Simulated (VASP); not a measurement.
# C in VASP: single point with LDA

Aim: the single point of C with LDA.

All numbers are computed with VASP 6.6.1; they aren't measurements. Logs are shortened: lines on timing, memory, paths and dates and some standing lists are left out, and cuts for length are marked.

**1. The cell of the first run**

The cell holds a slab with vacuum, 6 atoms: a = 2.460 Å, b = 2.460 Å, c = 20.700 Å, α = 90.00°, β = 90.00°, γ = 120.00°.

**2. Single point, LDA**

Contents of INCAR:

```
ALGO = Normal ; EDIFF = 1E-6
ENCUT = 600 ; GGA_COMPAT = False
ISIF = 2 ; ISMEAR = 0
LASPH = True ; LCHARG = False
LREAL = False ; LWAVE = False
NBANDS = 21 ; NELM = 120
PREC = Accurate ; SIGMA = 0.1
```

Contents of KPOINTS:

```
k-points
0
Gamma
  24 24 1
```

Contents of POSCAR:

```
C
1.0
    2.4600000000      0.0000000000      0.0000000000
   -1.2300000000      2.1304224933      0.0000000000
    0.0000000000      0.0000000000     20.7000000000
C
6
Direct
    0.3333333333      0.6666666667      0.3381642512
    0.6666666667      0.3333333333      0.3381642512
    0.3333333333      0.6666666667      0.5000000000
    0.0000000000      0.0000000000      0.5000000000
    0.3333333333      0.6666666667      0.6618357488
    0.6666666667      0.3333333333      0.6618357488
```

Potentials or basis: VASP PAW LDA potentials, release 64 (C).

The run is started by

```
$ cat potpaw_LDA.64/C/POTCAR > POTCAR
$ mpirun -np 1 vasp_std > vasp.out
```

OUTCAR:

```text
EDIFF = 1E-6
   ENCUT = 600
   ISIF = 2
   ISMEAR = 0
   LASPH = True
   LREAL = False
   NELM = 120
   PREC = Accurate

 ion  position               nearest neighbor table
   1  0.333  0.667  0.338-   2 1.42   2 1.42   2 1.42
   2  0.667  0.333  0.338-   1 1.42   1 1.42   1 1.42
   3  0.333  0.667  0.500-   4 1.42   4 1.42   4 1.42
   4  0.000  0.000  0.500-   3 1.42   3 1.42   3 1.42
   5  0.333  0.667  0.662-   6 1.42   6 1.42   6 1.42
   6  0.667  0.333  0.662-   5 1.42   5 1.42   5 1.42

  LATTYP: Found a hexagonal cell.
 ALAT       =     2.4600000000
 C/A-ratio  =     8.4146341463

  Lattice vectors:

 A1 = (   2.4600000000,   0.0000000000,   0.0000000000)
 A2 = (  -1.2300000000,   2.1304224933,   0.0000000000)
 A3 = (   0.0000000000,   0.0000000000,  20.7000000000)

Analysis of symmetry for initial positions (statically):
=====================================================================
 Subroutine PRICEL returns:
 Original cell was already a primitive cell.

 Routine SETGRP: Setting up the symmetry group for a
 hexagonal supercell.

 Subroutine GETGRP returns: Found 12 space group operations
 (whereof 12 operations were pure point group operations)
 out of a pool of 24 trial point group operations.

The static configuration has the point symmetry D_3h.

Analysis of symmetry for dynamics (positions and initial velocities):
=====================================================================
 Subroutine PRICEL returns:
 Original cell was already a primitive cell.

 Routine SETGRP: Setting up the symmetry group for a
 hexagonal supercell.

 Subroutine GETGRP returns: Found 12 space group operations
 (whereof 12 operations were pure point group operations)
 out of a pool of 24 trial point group operations.

The dynamic configuration has the point symmetry D_3h.

 Subroutine INISYM returns: Found 12 space group operations
 (whereof 12 operations are pure point group operations),
 and found     1 'primitive' translations

----------------------------------------------------------------------------------------

                                     Primitive cell

  volume of cell :     108.4854

  direct lattice vectors                    reciprocal lattice vectors
     2.460000000  0.000000000  0.000000000     0.406504065  0.234695231  0.000000000
    -1.230000000  2.130422493  0.000000000     0.000000000  0.469390463  0.000000000
     0.000000000  0.000000000 20.700000000     0.000000000  0.000000000  0.048309179

  length of vectors
     2.460000000  2.460000000 20.700000000     0.469390463  0.469390463  0.048309179

  position of ions in fractional coordinates (direct lattice)
     0.333333333  0.666666667  0.338164251
     0.666666667  0.333333333  0.338164251
     0.333333333  0.666666667  0.500000000
     0.000000000  0.000000000  0.500000000
     0.333333333  0.666666667  0.661835749
     0.666666667  0.333333333  0.661835749

  ion indices of the primitive-cell ions
   primitive index   ion index
                 1           1
                 2           2
                 3           3
                 4           4
                 5           5
                 6           6

----------------------------------------------------------------------------------------

 KPOINTS: k-points

Automatic generation of k-mesh.
 Grid dimensions read from file:
 generate k-points for:   24   24    1

 Generating k-lattice:

  Cartesian coordinates                     Fractional coordinates (reciprocal lattice)
     0.016937669  0.009778968  0.000000000     0.041666667  0.000000000  0.000000000
     0.000000000  0.019557936  0.000000000     0.000000000  0.041666667  0.000000000
     0.000000000  0.000000000  0.048309179     0.000000000  0.000000000  1.000000000

  Length of vectors
     0.019557936  0.019557936  0.048309179

  Shift w.r.t. Gamma in fractional coordinates (k-lattice)
     0.000000000  0.000000000  0.000000000

 Subroutine IBZKPT returns following result:
 ===========================================

 Found     61 irreducible k-points:

 Following reciprocal coordinates:
            Coordinates               Weight
  0.000000  0.000000  0.000000      1.000000
  0.041667  0.000000  0.000000      6.000000
  0.083333 -0.000000  0.000000      6.000000
  0.125000  0.000000  0.000000      6.000000
  0.166667 -0.000000  0.000000      6.000000
  0.208333 -0.000000  0.000000      6.000000
[... 16 lines left out ...]
  0.416667  0.041667  0.000000     12.000000
  0.458333  0.041667  0.000000     12.000000
 [... further k-points ...]
   k-points           NKPTS =     61   k-points in BZ     NKDIM =     61   number of bands    NBANDS=     21
   number of dos      NEDOS =    301   number of ions     NIONS =      6
   total plane-waves  NPLWV =  67200
   dimension x,y,z NGX =    20 NGY =   20 NGZ =  168
   dimension x,y,z NGXF=    40 NGYF=   40 NGZF=  336
   ions per type =               6
   NGX,Y,Z   is equivalent  to a cutoff of  13.52, 13.52, 13.49 a.u.
   NGXF,Y,Z  is equivalent  to a cutoff of  27.03, 27.03, 26.98 a.u.
 SYSTEM =  unknown system
   PREC   = accura    normal or accurate (medium, high low for compatibility)
   ISTART =      0    job   : 0-new  1-cont  2-samecut
   ICHARG =      2    charge: 1-file 2-atom 10-const
   ISPIN  =      1    spin polarized calculation?
   LNONCOLLINEAR =      F non collinear calculations
   LSORBIT =      F    spin-orbit coupling
   LASPH  =      T    aspherical Exc in radial PAW
   ENCUT  =  600.0 eV  44.10 Ry    6.64 a.u.   4.91  4.91 41.34*2*pi/ulx,y,z
   NELM   =    120;   NELMIN=  2; NELMDL= -5     # of ELM steps
   EDIFF  = 0.1E-05   stopping-criterion for ELM
   LREAL  =      F    real-space projection
   EDIFFG = 0.1E-04   stopping-criterion for IOM
   NSW    =      0    number of steps for IOM
   IBRION =     -1    ionic relax: 0-MD 1-quasi-New 2-CG
   NFREE  =      0    steps in history (QN), initial steepest desc. (CG)
   ISIF   =      2    stress and relaxation
   ISYM   =      2    0-nonsym 1-usesym 2-fastsym
   POTIM  = 0.5000    time-step for ionic-motion
   TEBEG  =    0.0;   TEEND  =   0.0 temperature during run
   PSTRESS=    0.0 pullay stress
   NELECT =      24.0000    total number of electrons
   NUPDOWN=      -1.0000    fix difference up-down
   EMIN   =  10.00;   EMAX   =-10.00  energy-range for DOS
   EFERMI =   0.00;   METHOD = LEGACY
   ISMEAR =     0;   SIGMA  =   0.10  broadening in eV -4-tet -1-fermi 0-gaus
   EFERMI_NEDOS =   21; number of points for ismear=-14 and -15
   IALGO  =     38    algorithm
   IMIX   =      4    mixing-type and parameters
     AMIX     =   0.40;   BMIX     =  1.00
     AMIX_MAG =   1.60;   BMIX_MAG =  1.00
  volume/ion in A,a.u.               =      18.08       122.02
  Fermi-wavevector in a.u.,A,eV,Ry     =   0.990121  1.871057 13.338324  0.980339
  Thomas-Fermi vector in A             =   2.121768
   LORBIT       =      0    0 simple, 1 ext, 2 COOP (PROOUT), +10 PAW based schemes
   GGA     = CA    functional components
   LHFCALC =     F    Hartree Fock is set to
   AEXX    =    0.0000 exact exchange contribution
   IVDW    =     0    specifies the selected vdW correction
   LEPSILON=     F    determine dielectric tensor
   LRPA    =     F    only Hartree local field effects (RPA)
 non-spin polarized calculation
 Gauss-broadening in eV      SIGMA  =   0.10
  energy-cutoff  :      600.00
  volume of cell :      108.49
 maximum number of plane-waves:      3679
 NGX is ok and might be reduce to    20

 number of electron      23.9999999 magnetization

 Free energy of the ion-electron system (eV)
  ---------------------------------------------------
  ext. energy  EPLUGINS =         0.00000000
  ---------------------------------------------------
  free energy    TOTEN  =       -60.63360477 eV

  energy without entropy =      -60.63282878  energy(sigma->0) =      -60.63321677

 E-fermi :  -0.1090     XC(G=0):  -5.6132

 val. band max:       -0.1136757995   @ k =   0.3333   0.3333   0.0000
 cond. band min:      -0.1063421369   @ k =   0.3333   0.3333   0.0000
 fundamental gap:      0.0073336625
 Fermi energy:        -0.1089816599

 k-point     1 :       0.0000    0.0000    0.0000
  band No.  band energies     occupation
      1     -19.5504      2.00000
      2     -19.4407      2.00000
      3     -19.3213      2.00000
      4      -8.4803      2.00000
      5      -7.7952      2.00000
      6      -7.0262      2.00000
[... 13 lines left out ...]
     20       8.2241      0.00000
     21       8.2241      0.00000

 k-point     2 :       0.0417    0.0000    0.0000
  band No.  band energies     occupation
      1     -19.5091      2.00000
      2     -19.3997      2.00000
      3     -19.2807      2.00000
      4      -8.4298      2.00000
      5      -7.7458      2.00000
      6      -6.9780      2.00000
[... 13 lines left out ...]
     20       8.2780      0.00000
     21       8.4257      0.00000

 k-point     3 :       0.0833   -0.0000    0.0000
  band No.  band energies     occupation
      1     -19.3854      2.00000
      2     -19.2769      2.00000
      3     -19.1587      2.00000
      4      -8.2787      2.00000
      5      -7.5978      2.00000
      6      -6.8341      2.00000
[... 13 lines left out ...]
     20       8.3329      0.00000
     21       8.5837      0.00000

 k-point     4 :       0.1250    0.0000    0.0000
  band No.  band energies     occupation
      1     -19.1796      2.00000
      2     -19.0725      2.00000
      3     -18.9558      2.00000
      4      -8.0279      2.00000
      5      -7.3522      2.00000
      6      -6.5954      2.00000
[... 13 lines left out ...]
     20       8.3702      0.00000
     21       8.8183      0.00000

 k-point     5 :       0.1667   -0.0000    0.0000
  band No.  band energies     occupation
      1     -18.8923      2.00000
      2     -18.7872      2.00000
      3     -18.6726      2.00000
      4      -7.6787      2.00000
      5      -7.0108      2.00000
      6      -6.2641      2.00000
[... 13 lines left out ...]
     20       8.3512      0.00000
     21       9.0388      0.00000

 k-point     6 :       0.2083   -0.0000    0.0000
  band No.  band energies     occupation
      1     -18.5243      2.00000
      2     -18.4218      2.00000
      3     -18.3098      2.00000
      4      -7.2336      2.00000
      5      -6.5767      2.00000
      6      -6.3914      2.00000
[... 13 lines left out ...]
     20       8.2095      0.00000
     21       8.2276      0.00000

 k-point     7 :       0.2500    0.0000    0.0000
  band No.  band energies     occupation
      1     -18.0768      2.00000
      2     -17.9774      2.00000
      3     -17.8685      2.00000
      4      -7.4665      2.00000
      5      -7.4344      2.00000
      6      -7.3928      2.00000
[... 13 lines left out ...]
     20       7.9661      0.00000
     21       7.9718      0.00000
[... 291 lines left out ...]
      1     -17.2303      2.00000
      2     -17.1367      2.00000
      3     -17.0338      2.00000
      4      -9.1065      2.00000
      5      -9.0647      2.00000
      6      -9.0137      2.00000
[... 13 lines left out ...]
     20       7.9881      0.00000
     21       8.1801      0.00000

 k-point    21 :       0.3333    0.0417    0.0000
  band No.  band energies     occupation
      1     -16.5933      2.00000
      2     -16.5041      2.00000
      3     -16.4058      2.00000
      4     -10.1907      2.00000
      5     -10.1423      2.00000
      6     -10.0848      2.00000
[... 13 lines left out ...]
     20       8.0013      0.00000
     21       8.7409      0.00000

 k-point    22 :       0.3750    0.0417    0.0000
  band No.  band energies     occupation
      1     -15.8873      2.00000
      2     -15.8032      2.00000
      3     -15.7100      2.00000
      4     -11.2432      2.00000
      5     -11.1888      2.00000
      6     -11.1252      2.00000
[... 13 lines left out ...]
     20       8.7900      0.00000
     21       9.6667      0.00000

 k-point    23 :       0.4167    0.0417    0.0000
  band No.  band energies     occupation
      1     -15.1238      2.00000
      2     -15.0461      2.00000
      3     -14.9595      2.00000
      4     -12.2401      2.00000
      5     -12.1814      2.00000
      6     -12.1133      2.00000
[... 13 lines left out ...]
     20       9.8403      0.00000
     21      10.6765      0.00000

 k-point    24 :       0.4583    0.0417    0.0000
  band No.  band energies     occupation
      1     -14.3636      2.00000
      2     -14.3011      2.00000
      3     -14.2328      2.00000
      4     -13.0952      2.00000
      5     -13.0456      2.00000
      6     -12.9836      2.00000
[... 13 lines left out ...]
     20      10.9690      0.00000
     21      11.5946      0.00000

 [... further k-points ...]

------------------------ aborting loop because EDIFF is reached ----------------------------------------

  FORCE on cell =-STRESS in cart. coord.  units (eV):
  Direction    XX          YY          ZZ          XY          YZ          ZX
  --------------------------------------------------------------------------------------
  -------------------------------------------------------------------------------------
  Total       -2.3466917     -2.3466917     -0.1707680      0.0000000     -0.0000000     -0.0000000
  in kB      -34.6573560    -34.6573560     -2.5220042      0.0000000     -0.0000000     -0.0000000
  external PRESSURE =     -23.9455721 kB  Pullay stress =       0.0000000 kB

 VOLUME and BASIS-vectors are now :
 -----------------------------------------------------------------------------
  energy-cutoff  :      600.00
  volume of cell :      108.49
      direct lattice vectors                 reciprocal lattice vectors
     2.460000000  0.000000000  0.000000000     0.406504065  0.234695231  0.000000000
    -1.230000000  2.130422493  0.000000000     0.000000000  0.469390463  0.000000000
     0.000000000  0.000000000 20.700000000     0.000000000  0.000000000  0.048309179

 POSITION                                       TOTAL-FORCE (eV/Angst)
 -----------------------------------------------------------------------------------
     -0.00000      1.42028      7.00000        -0.000000      0.000000      0.011578
      1.23000      0.71014      7.00000        -0.000000      0.000000     -0.005210
     -0.00000      1.42028     10.35000         0.000000      0.000000     -0.000000
      0.00000      0.00000     10.35000        -0.000000      0.000000     -0.000000
     -0.00000      1.42028     13.70000        -0.000000      0.000000     -0.011578
      1.23000      0.71014     13.70000         0.000000      0.000000      0.005210
 -----------------------------------------------------------------------------------
    total drift:                                0.000001     -0.000001     -0.000000

  FREE ENERGIE OF THE ION-ELECTRON SYSTEM (eV)
  ---------------------------------------------------
  free  energy   TOTEN  =       -60.6336047676 eV

  energy  without entropy=      -60.6328287758  energy(sigma->0) =      -60.63321677
```

It took 3.3 min on 1 thread of Intel Xeon Platinum 8259CL at 2.50GHz (Skylake/Cascade Lake), shared host; peak memory 0.26 GiB.

What came out:

```
Free energy   : -60.6336 eV
Largest force : 0.012 eV/Å
```

Forces on the atoms (eV/Å):
```
C    0.000  0.000  0.012
C    0.000  0.000 -0.005
C    0.000  0.000  0.000
C    0.000  0.000  0.000
C    0.000  0.000 -0.012
C    0.000  0.000  0.005
```

Caveat: there is no dipole correction, which matters where the two faces differ.
